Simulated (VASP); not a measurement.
# Zn16S15 (a cell with a defect) in VASP: notebook

Zn16S15 (a cell with a defect) is run at these levels: PBE; tasks: single point.

Program: VASP 6.6.1. These are calculated values, not measurements. Logs are shortened: lines on timing, memory, paths and dates and some standing lists are left out, and cuts for length are marked.

### 1 The cell of the first run

The cell holds a defect, 31 atoms: a = 9.429 Å, b = 9.429 Å, c = 9.429 Å, α = 109.47°, β = 109.47°, γ = 109.47°.

### 2 Single point, PBE

INCAR

```
PREC = Accurate
ENCUT = 400
EDIFF = 1E-6
ISMEAR = -1
SIGMA = 0.01
LREAL = Auto
LASPH = T
NELM = 120
ALGO = Normal
ISIF = 2
LWAVE = F
LCHARG = T
GGA = PE
LELF = T
LVHAR = T
NBANDS = 162
GGA_COMPAT = F
```

KPOINTS

```
Automatic mesh
0
Gamma
  1 1 1
```

POSCAR

```
Zn16S15
1.0
   -5.4436607500      5.4436607500     -5.4436607500
    5.4436607500      5.4436607500      5.4436607500
    5.4436607500     -5.4436607500     -5.4436607500
Zn S
16 15
Direct
    0.0023502274      0.0040271435      0.0022216550
    0.0023239310      0.2523556684      0.7539376654
   -0.0020179369      0.5019355962      0.5001197026
   -0.0019591941      0.7502875101      0.2518701879
    0.2462215242     -0.0015435671      0.7482755026
    0.2520056683      0.2479277849      0.5001484872
    0.2789166598      0.5289331702      0.2787709505
    0.2519952295      0.7503276466     -0.0020559442
    0.5002748397     -0.0299738589      0.5001317291
    0.5002992360      0.2479923828      0.2518947543
    0.5003044533      0.5019696957     -0.0020510984
    0.5002650150      0.7502678560      0.7207728907
    0.7484374614     -0.0015228816      0.2462062071
    0.7539861807      0.2522894112      0.0021508386
    0.7484573155      0.4961279015      0.7483009514
    0.7205885173      0.7503508487      0.5001705554
   -0.0092204821     -0.0045490765      0.7453267205
    0.0002580548      0.2502182506      0.5000806196
    0.0094590784      0.5048066199      0.2546836224
    0.0001730804      0.7501345516      0.0000604318
    0.2551050445     -0.0045522099      0.5000888761
    0.2548590642      0.2595037951      0.2547373761
    0.2548389537      0.5048442874      0.0093666110
    0.2549752277      0.7502161898      0.7454178703
    0.5002213585     -0.0045031498      0.2549774292
    0.5001505753      0.2501771716      0.0000907341
    0.5002495187      0.5049596749      0.7454275965
    0.7454706245     -0.0045577071     -0.0092692103
    0.7453503153      0.2405883755      0.7452188765
    0.7455250879      0.5050517499      0.5001293771
    0.7455524492      0.7502460888      0.2549322349
```

Potentials or basis: VASP PAW PBE potentials, release 64 (Zn, S).

Command:

```sh
cat potpaw_PBE.64/Zn/POTCAR potpaw_PBE.64/S/POTCAR > POTCAR
mpirun -np 1 vasp_gam > vasp.out
```

OUTCAR:

```text
PREC = Accurate
   ENCUT = 400
   EDIFF = 1E-6
   ISMEAR = -1
   LREAL = Auto
   LASPH = T
   NELM = 120
   ISIF = 2
   GGA = PE

 ion  position               nearest neighbor table
   1  0.002  0.004  0.002-  17 2.36  28 2.36  20 2.38  22 2.39
   2  0.002  0.252  0.754-  29 2.36  17 2.36  18 2.38  23 2.39
   3  0.998  0.502  0.500-  24 2.36  19 2.36  18 2.38  30 2.39
   4  0.998  0.750  0.252-  21 2.36  19 2.36  20 2.38  31 2.39
   5  0.246  0.998  0.748-  21 2.36  24 2.36  26 2.38  17 2.39
   6  0.252  0.248  0.500-  27 2.36  22 2.36  18 2.38  21 2.39
   7  0.279  0.529  0.279-  23 2.40  19 2.40  22 2.40
   8  0.252  0.750  0.998-  25 2.36  23 2.36  20 2.38  24 2.39
   9  0.500  0.970  0.500-  29 2.40  21 2.40  25 2.40
  10  0.500  0.248  0.252-  30 2.36  22 2.36  26 2.38  25 2.39
  11  0.500  0.502  0.998-  31 2.36  23 2.36  26 2.38  27 2.39
  12  0.500  0.750  0.721-  28 2.40  24 2.40  27 2.40
  13  0.748  0.998  0.246-  25 2.36  31 2.36  18 2.38  28 2.39
  14  0.754  0.252  0.002-  29 2.36  28 2.36  26 2.38  19 2.39
  15  0.748  0.496  0.748-  30 2.36  27 2.36  20 2.38  29 2.39
  16  0.721  0.750  0.500-  17 2.40  31 2.40  30 2.40
  17  0.991  0.995  0.745-   1 2.36   2 2.36   5 2.39  16 2.40
  18  0.000  0.250  0.500-   2 2.38   3 2.38  13 2.38   6 2.38
  19  0.009  0.505  0.255-   3 2.36   4 2.36  14 2.39   7 2.40
  20  0.000  0.750  0.000-   1 2.38   8 2.38   4 2.38  15 2.38
  21  0.255  0.995  0.500-   5 2.36   4 2.36   6 2.39   9 2.40
  22  0.255  0.260  0.255-   6 2.36  10 2.36   1 2.39   7 2.40
  23  0.255  0.505  0.009-  11 2.36   8 2.36   2 2.39   7 2.40
  24  0.255  0.750  0.745-   3 2.36   5 2.36   8 2.39  12 2.40
  25  0.500  0.995  0.255-   8 2.36  13 2.36  10 2.39   9 2.40
  26  0.500  0.250  0.000-  14 2.38  11 2.38  10 2.38   5 2.38
  27  0.500  0.505  0.745-   6 2.36  15 2.36  11 2.39  12 2.40
  28  0.745  0.995  0.991-   1 2.36  14 2.36  13 2.39  12 2.40
  29  0.745  0.241  0.745-   2 2.36  14 2.36  15 2.39   9 2.40
  30  0.746  0.505  0.500-  15 2.36  10 2.36   3 2.39  16 2.40
  31  0.746  0.750  0.255-  11 2.36  13 2.36   4 2.39  16 2.40

  LATTYP: Found a body centered cubic cell.
 ALAT       =    10.8873215000

  Lattice vectors:

 A1 = (  -5.4436607500,   5.4436607500,  -5.4436607500)
 A2 = (   5.4436607500,   5.4436607500,   5.4436607500)
 A3 = (   5.4436607500,  -5.4436607500,  -5.4436607500)

Analysis of symmetry for initial positions (statically):
=====================================================================
 Subroutine PRICEL returns:
 Original cell was already a primitive cell.

 Routine SETGRP: Setting up the symmetry group for a
 body centered cubic supercell.

 Subroutine GETGRP returns: Found  1 space group operations
 (whereof  1 operations were pure point group operations)
 out of a pool of 48 trial point group operations.

The static configuration has the point symmetry C_1 .

Analysis of symmetry for dynamics (positions and initial velocities):
=====================================================================
 Subroutine PRICEL returns:
 Original cell was already a primitive cell.

 Routine SETGRP: Setting up the symmetry group for a
 body centered cubic supercell.

 Subroutine GETGRP returns: Found  1 space group operations
 (whereof  1 operations were pure point group operations)
 out of a pool of 48 trial point group operations.

The dynamic configuration has the point symmetry C_1 .

 Subroutine INISYM returns: Found  1 space group operations
 (whereof  1 operations are pure point group operations),
 and found     1 'primitive' translations

----------------------------------------------------------------------------------------

                                     Primitive cell

  volume of cell :     645.2576

  direct lattice vectors                    reciprocal lattice vectors
    -5.443660750  5.443660750 -5.443660750     0.000000000  0.091849956 -0.091849956
     5.443660750  5.443660750  5.443660750     0.091849956  0.091849956  0.000000000
     5.443660750 -5.443660750 -5.443660750     0.091849956  0.000000000 -0.091849956

  length of vectors
     9.428696998  9.428696998  9.428696998     0.129895453  0.129895453  0.129895453

  position of ions in fractional coordinates (direct lattice)
     0.002350227  0.004027143  0.002221655
     0.002323931  0.252355668  0.753937665
     0.997982063  0.501935596  0.500119703
     0.998040806  0.750287510  0.251870188
     0.246221524  0.998456433  0.748275503
     0.252005668  0.247927785  0.500148487
[... 23 lines left out ...]
     0.745525088  0.505051750  0.500129377
     0.745552449  0.750246089  0.254932235

  ion indices of the primitive-cell ions
   primitive index   ion index
                 1           1
                 2           2
                 3           3
                 4           4
                 5           5
                 6           6
[... 23 lines left out ...]
                30          30
                31          31

----------------------------------------------------------------------------------------

 KPOINTS: Automatic mesh

Automatic generation of k-mesh.
 Grid dimensions read from file:
 generate k-points for:    1    1    1

 Generating k-lattice:

  Cartesian coordinates                     Fractional coordinates (reciprocal lattice)
     0.000000000  0.091849956 -0.091849956     1.000000000  0.000000000  0.000000000
     0.091849956  0.091849956  0.000000000     0.000000000  1.000000000  0.000000000
     0.091849956  0.000000000 -0.091849956     0.000000000  0.000000000  1.000000000

  Length of vectors
     0.129895453  0.129895453  0.129895453

  Shift w.r.t. Gamma in fractional coordinates (k-lattice)
     0.000000000  0.000000000  0.000000000

 Subroutine IBZKPT returns following result:
 ===========================================

 Found      1 irreducible k-points:

 Following reciprocal coordinates:
            Coordinates               Weight
  0.000000  0.000000  0.000000      1.000000
   k-points           NKPTS =      1   k-points in BZ     NKDIM =      1   number of bands    NBANDS=    162
   number of dos      NEDOS =    301   number of ions     NIONS =     31
   total plane-waves  NPLWV = 262144
   dimension x,y,z NGX =    64 NGY =   64 NGZ =   64
   dimension x,y,z NGXF=   128 NGYF=  128 NGZF=  128
   ions per type =              16  15
   NGX,Y,Z   is equivalent  to a cutoff of  11.28, 11.28, 11.28 a.u.
   NGXF,Y,Z  is equivalent  to a cutoff of  22.57, 22.57, 22.57 a.u.
 SYSTEM =  unknown system
   PREC   = accura    normal or accurate (medium, high low for compatibility)
   ISTART =      0    job   : 0-new  1-cont  2-samecut
   ICHARG =      2    charge: 1-file 2-atom 10-const
   ISPIN  =      1    spin polarized calculation?
   LNONCOLLINEAR =      F non collinear calculations
   LSORBIT =      F    spin-orbit coupling
   LASPH  =      T    aspherical Exc in radial PAW
   ENCUT  =  400.0 eV  29.40 Ry    5.42 a.u.  15.38 15.38 15.38*2*pi/ulx,y,z
   NELM   =    120;   NELMIN=  2; NELMDL= -5     # of ELM steps
   EDIFF  = 0.1E-05   stopping-criterion for ELM
   LREAL  =      T    real-space projection
   EDIFFG = 0.1E-04   stopping-criterion for IOM
   NSW    =      0    number of steps for IOM
   IBRION =     -1    ionic relax: 0-MD 1-quasi-New 2-CG
   NFREE  =      0    steps in history (QN), initial steepest desc. (CG)
   ISIF   =      2    stress and relaxation
   ISYM   =      2    0-nonsym 1-usesym 2-fastsym
   POTIM  = 0.5000    time-step for ionic-motion
   TEBEG  =    0.0;   TEEND  =   0.0 temperature during run
   PSTRESS=    0.0 pullay stress
   NELECT =     282.0000    total number of electrons
   NUPDOWN=      -1.0000    fix difference up-down
   EMIN   =  10.00;   EMAX   =-10.00  energy-range for DOS
   EFERMI =   0.00;   METHOD = LEGACY
   ISMEAR =    -1;   SIGMA  =   0.01  broadening in eV -4-tet -1-fermi 0-gaus
   EFERMI_NEDOS =   21; number of points for ismear=-14 and -15
   IALGO  =     38    algorithm
   IMIX   =      4    mixing-type and parameters
     AMIX     =   0.40;   BMIX     =  1.00
     AMIX_MAG =   1.60;   BMIX_MAG =  1.00
  volume/ion in A,a.u.               =      20.81       140.46
  Fermi-wavevector in a.u.,A,eV,Ry     =   1.242358  2.347717 20.999964  1.543454
  Thomas-Fermi vector in A             =   2.376716
   LORBIT       =      0    0 simple, 1 ext, 2 COOP (PROOUT), +10 PAW based schemes
   GGA     = PE    functional components
   LHFCALC =     F    Hartree Fock is set to
   AEXX    =    0.0000 exact exchange contribution
   IVDW    =     0    specifies the selected vdW correction
   LEPSILON=     F    determine dielectric tensor
   LRPA    =     F    only Hartree local field effects (RPA)
 non-spin polarized calculation
  energy-cutoff  :      400.00
  volume of cell :      645.26
 maximum number of plane-waves:      5925
 NGX is ok and might be reduce to    64

 number of electron     281.9999930 magnetization

 Free energy of the ion-electron system (eV)
  ---------------------------------------------------
  ext. energy  EPLUGINS =         0.00000000
  ---------------------------------------------------
  free energy    TOTEN  =      -101.61865234 eV

  energy without entropy =     -101.61865234  energy(sigma->0) =     -101.61865234

 E-fermi :   1.8029     XC(G=0):  -9.4106

 val. band max:        1.5077377451   @ k =   0.0000   0.0000   0.0000
 cond. band min:       4.2721238157   @ k =   0.0000   0.0000   0.0000
 fundamental gap:      2.7643860706
 Fermi energy:         1.8028919995

 k-point     1 :       0.0000    0.0000    0.0000
  band No.  band energies     occupation
      1     -11.1918      2.00000
      2     -10.4297      2.00000
      3     -10.4294      2.00000
      4     -10.4293      2.00000
      5     -10.3934      2.00000
      6     -10.3925      2.00000
[... 145 lines left out ...]
    152       6.3648      0.00000
    153       6.3650      0.00000
 [bands above 153 left out]

------------------------ aborting loop because EDIFF is reached ----------------------------------------

  FORCE on cell =-STRESS in cart. coord.  units (eV):
  Direction    XX          YY          ZZ          XY          YZ          ZX
  --------------------------------------------------------------------------------------
  -------------------------------------------------------------------------------------
  Total       -6.9740434     -6.9696131     -6.9726867      0.0006288     -0.0211457     -0.0337532
  in kB      -17.3165783    -17.3055777    -17.3132097      0.0015612     -0.0525049     -0.0838094
  external PRESSURE =     -17.3117886 kB  Pullay stress =       0.0000000 kB

 VOLUME and BASIS-vectors are now :
 -----------------------------------------------------------------------------
  energy-cutoff  :      400.00
  volume of cell :      645.26
      direct lattice vectors                 reciprocal lattice vectors
    -5.443660750  5.443660750 -5.443660750     0.000000000  0.091849956 -0.091849956
     5.443660750  5.443660750  5.443660750     0.091849956  0.091849956  0.000000000
     5.443660750 -5.443660750 -5.443660750     0.091849956  0.000000000 -0.091849956

 POSITION                                       TOTAL-FORCE (eV/Angst)
 -----------------------------------------------------------------------------------
      0.02122      0.02262     -0.00297         0.002369      0.002428     -0.001722
      5.46527     -2.71779     -2.74309         0.002040      0.001554     -0.002499
      0.02217      5.44256     -5.42279         0.002401     -0.001250      0.002417
      0.02241      8.14621     -2.71978         0.002535     -0.002398      0.001553
      8.16827      2.70225      0.02155         0.001225     -0.002149      0.001575
      2.70044     -0.00117     -2.74484        -0.002286     -0.001372     -0.001746
[... 23 lines left out ...]
      1.41348      4.08518     -4.03159         0.000114      0.002899      0.001499
      1.41332      6.75486     -1.36221         0.000168     -0.001025     -0.003040
 -----------------------------------------------------------------------------------
    total drift:                                0.001696      0.005298     -0.000897

  FREE ENERGIE OF THE ION-ELECTRON SYSTEM (eV)
  ---------------------------------------------------
  free  energy   TOTEN  =      -101.6186523364 eV

  energy  without entropy=     -101.6186523364  energy(sigma->0) =     -101.61865234
```

Wall time 3.5 min (1 thread of Intel Xeon (Emerald Rapids), shared host); peak memory 0.53 GiB.

Results:

```
Free energy            : -101.6187 eV
Pressure               : -1.7 GPa
Largest force          : 0.018 eV/Å
Band gap on the k mesh : 2.76 eV
```

Forces on the atoms (eV/Å):
```
Zn   0.002  0.002 -0.002
Zn   0.002  0.002 -0.002
Zn   0.002 -0.001  0.002
Zn   0.003 -0.002  0.002
Zn   0.001 -0.002  0.002
Zn  -0.002 -0.001 -0.002
Zn   0.011  0.010 -0.010
Zn  -0.002  0.002  0.001
Zn  -0.008 -0.008 -0.008
Zn  -0.001 -0.002 -0.003
Zn  -0.001  0.002  0.003
Zn  -0.009  0.009  0.009
Zn  -0.002  0.002  0.002
Zn   0.002  0.003 -0.003
Zn  -0.002 -0.002 -0.001
Zn   0.008 -0.010  0.009
S   -0.003 -0.001  0.001
S    0.000 -0.001  0.000
S   -0.004  0.000 -0.001
S    0.000  0.000  0.000
S   -0.001  0.003  0.000
S    0.001  0.000  0.003
S    0.001 -0.003  0.000
S   -0.001  0.001 -0.003
S    0.003 -0.001 -0.001
S    0.000  0.000 -0.001
S    0.003  0.000  0.001
S   -0.001 -0.003  0.002
S    0.000 -0.001  0.003
S    0.000  0.003  0.001
S    0.000 -0.001 -0.003
```

Caveat: the k points lie up to 0.82 Å⁻¹ apart.

### 3 Single point, PBE

INCAR

```
  PREC = Accurate
  ENCUT = 400
  EDIFF = 1E-6
  ISMEAR = -1
  SIGMA = 0.01
  LREAL = Auto
  LASPH = True
  NELM = 120
  ALGO = Normal
  ISIF = 2
  LWAVE = False
  LCHARG = False
  GGA = PE
  NBANDS = 162
  GGA_COMPAT = False
```

KPOINTS is that of step 2.

POSCAR

```
Zn16S15
1.0
   -5.4436607500      5.4436607500     -5.4436607500
    5.4436607500      5.4436607500      5.4436607500
    5.4436607500     -5.4436607500     -5.4436607500
Zn S
16 15
Direct
   -0.0002318864      0.0006283052     -0.0299846703
   -0.0002322003      0.2207114978      0.7500706101
   -0.0002716362      0.4982591079      0.5016804911
   -0.0002810234      0.7522606094      0.2476767395
    0.2196413101      0.0005797748      0.7500221603
    0.2478227463      0.2486911451      0.4958798433
    0.2535233186      0.5027026741      0.2521289834
    0.2478314463      0.7464790397     -0.0018725932
    0.4974037223      0.0006739781      0.5017493209
    0.5016731626      0.2542537225      0.2519796283
    0.5016853717      0.5025465223      0.0036714012
    0.4974215803      0.7523165401      0.7501070954
    0.7514178580      0.0005952745      0.2477288860
    0.7455953391      0.2486941098     -0.0018519398
    0.7514398565      0.4983010477      0.7500413211
    0.7779999054      0.7788227957      0.5282678607
   -0.4910816395     -0.2447917088      0.5046338024
   -0.0003424726      0.2457706432      0.5048069439
   -0.0004311996      0.5004638191      0.2498849215
   -0.0003385156      0.7553931091     -0.0048050948
    0.2448480866      0.0005013252      0.5047853507
    0.2448000303      0.2457048027      0.2404047312
    0.2448297003      0.4910149400     -0.0048514518
    0.2448608594      0.7553504381      0.7499274890
    0.4996032199      0.0004246792      0.2499065729
    0.4900590399      0.2456392834     -0.0049280170
    0.4996021738      0.5004616683      0.7498342585
    0.7545296447      0.0005322903     -0.0047681543
    0.7545147716      0.2458039460      0.7499777343
    0.7542257555      0.5096778603      0.5045123835
    0.7542190974      0.7550766893      0.2591159222
```

Potentials or basis: VASP PAW PBE potentials, release 64 (Zn, S).

Command:

```sh
cat potpaw_PBE.64/Zn/POTCAR potpaw_PBE.64/S/POTCAR > POTCAR
mpirun -np 1 vasp_gam > vasp.out
```

It took 3.6 min on 1 thread of Intel Xeon 8481C, shared host; peak memory 0.53 GiB.

Results (log left out):

```yaml
Free_energy: -101.6187 eV
Pressure: -1.7 GPa
Largest_force: 0.017 eV/Å
Band_gap_on_the_k_mesh: 2.76 eV
```

Forces in eV/Å, atoms in the order of the input:
```
Zn  -0.007  0.008  0.010
Zn  -0.009 -0.009 -0.008
Zn  -0.001 -0.003 -0.002
Zn  -0.001  0.002  0.002
Zn   0.009 -0.007  0.009
Zn  -0.001  0.001  0.003
Zn   0.001  0.001  0.000
Zn  -0.002 -0.002 -0.001
Zn   0.001 -0.002  0.001
Zn   0.003  0.002 -0.002
Zn   0.003  0.002 -0.001
Zn   0.001  0.000  0.002
Zn  -0.002  0.002  0.002
Zn   0.000 -0.002  0.002
Zn  -0.002 -0.002 -0.001
Zn   0.010  0.010 -0.009
S   -0.004  0.000  0.000
S    0.003  0.000  0.001
S    0.000  0.000 -0.001
S    0.003 -0.001 -0.001
S   -0.001  0.001 -0.004
S    0.001 -0.003 -0.001
S    0.000  0.000  0.003
S   -0.001  0.004 -0.001
S    0.000  0.000 -0.001
S   -0.004  0.001 -0.001
S    0.000  0.000 -0.001
S    0.000 -0.001 -0.002
S    0.000  0.002  0.001
S    0.000  0.000  0.004
S    0.000 -0.003  0.000
```

Levels at points of the mesh, in eV from the valence-band top:
```tsv
k point	band 139	band 140	band 141	band 142	band 143	band 144
(0.00, 0.00, 0.00)	0.00	0.00	0.00	2.76	3.16	3.17
```

Caveat: the k points lie up to 0.82 Å⁻¹ apart.
